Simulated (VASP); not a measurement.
Al2Cu, 6 atoms in the cell. It takes space group I4/mcm (No. 140, tetragonal). The conventional cell has a = 6.294 Å, b = 6.294 Å, c = 4.736 Å, α = 90.00°, β = 90.00°, γ = 90.00°. Within 3.5 Å of Al (site symmetry m2m) lie 4 Cu at 2.65 Å and 11 Al at 2.83 to 3.35 Å. Within 3.1 Å of Cu (site symmetry 422) lie 2 Cu at 2.37 Å and 8 Al at 2.65 Å. 

* Program: VASP 6.6.1
* Task: single point
* Functional: PBE
* Potentials or basis: VASP PAW PBE potentials, release 64 (Al, Cu)
* Cutoff: 520 eV
* k mesh: 10 × 10 × 10
* Occupations: gaussian, width 0.15 eV
* Spin: no spin polarisation
* Dipole correction: no
* Further INCAR settings: ALGO = Fast; EDIFF = 1e-07; NBANDS = 26

Potentials or basis: VASP PAW PBE potentials, release 64 (Al, Cu).

Command:

```sh
$ cat potpaw_PBE.64/Al/POTCAR potpaw_PBE.64/Cu/POTCAR > POTCAR
$ mpirun -np 1 vasp_std > vasp.out
```

Hardware: 1 thread of Intel(R) Xeon(R) 6975P-C (Granite Rapids), on a shared host.

**Question.** Estimate the wall time of this run.

**Answer.** It took 7.6 min on 1 thread of Intel(R) Xeon(R) 6975P-C (Granite Rapids), with other jobs on the host, peak memory 0.38 GiB. Counts: scf iterations 19, k points 102.
